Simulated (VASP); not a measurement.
SnO2: single point with PBEsol+D3(BJ)

SnO2:

```
Sn O
1.0
     4.74376    0.00000    0.00000
     0.00000    4.74376    0.00000
     0.00000    0.00000    3.20366
Sn O
2 4
Direct
  0.50000 0.50000 0.50000
  0.00000 0.00000 0.00000
  0.80605 0.19395 0.50000
  0.69395 0.69395 0.00000
  0.19395 0.80605 0.50000
  0.30605 0.30605 0.00000
```

```
Program                : VASP 6.6.1
Task                   : single point
Functional             : PBEsol
Dispersion             : D3(BJ)
Potentials or basis    : VASP PAW PBE potentials, release 64 (Sn_d, O)
Cutoff                 : 520 eV
k mesh                 : 6 × 6 × 8
Occupations            : fermi-dirac, width 0.05 eV
Spin                   : no spin polarisation
Dipole correction      : no
Further INCAR settings : ALGO = Normal; EDIFF = 1e-06; NBANDS = 35
```

| Property | Result |
| --- | --- |
| Pressure | 0.7 GPa |
| Largest force | 0.015 eV/Å |
| Band gap on the k mesh | 1.05 eV |
| Dispersion energy per atom | -0.192 eV |

Forces in eV/Å, atoms in the order of the input:
```
Sn   0.000  0.000  0.000
Sn   0.000  0.000  0.000
O   -0.010  0.010  0.000
O    0.010  0.010  0.000
O    0.010 -0.010  0.000
O   -0.010 -0.010  0.000
```

Stress tensor (GPa, compression positive):
```
0.54 0.00 0.00
0.00 0.54 0.00
0.00 0.00 0.87
```

Levels at points of the mesh, in eV from the valence-band top:
| k point | band 24 | band 25 | band 26 | band 27 | band 28 | band 29 |
| --- | --- | --- | --- | --- | --- | --- |
| (0.00, 0.00, 0.00) | -0.79 | -0.79 | 0.00 | 1.05 | 5.95 | 6.08 |
| (0.50, 0.00, 0.00) | -1.22 | -0.64 | -0.64 | 4.27 | 4.27 | 6.86 |
| (0.50, 0.50, 0.00) | -1.35 | -0.90 | -0.90 | 4.67 | 4.67 | 7.31 |
| (0.00, 0.00, 0.50) | -1.68 | -1.27 | -1.27 | 6.02 | 6.02 | 9.53 |
| (0.50, 0.00, 0.50) | -1.11 | -0.72 | -0.72 | 6.30 | 6.30 | 7.85 |
| (0.50, 0.50, 0.50) | -0.97 | -0.83 | -0.83 | 4.67 | 4.67 | 8.69 |

Wall time 38 s on 1 thread of Intel(R) Xeon(R) 6975P-C (Granite Rapids), on a shared host, peak memory 0.24 GiB.

Caveat: the PAW data sets were made with another functional, which shifts forces and pressure a little; spin-orbit coupling is left out, which moves the levels of the heavy elements.
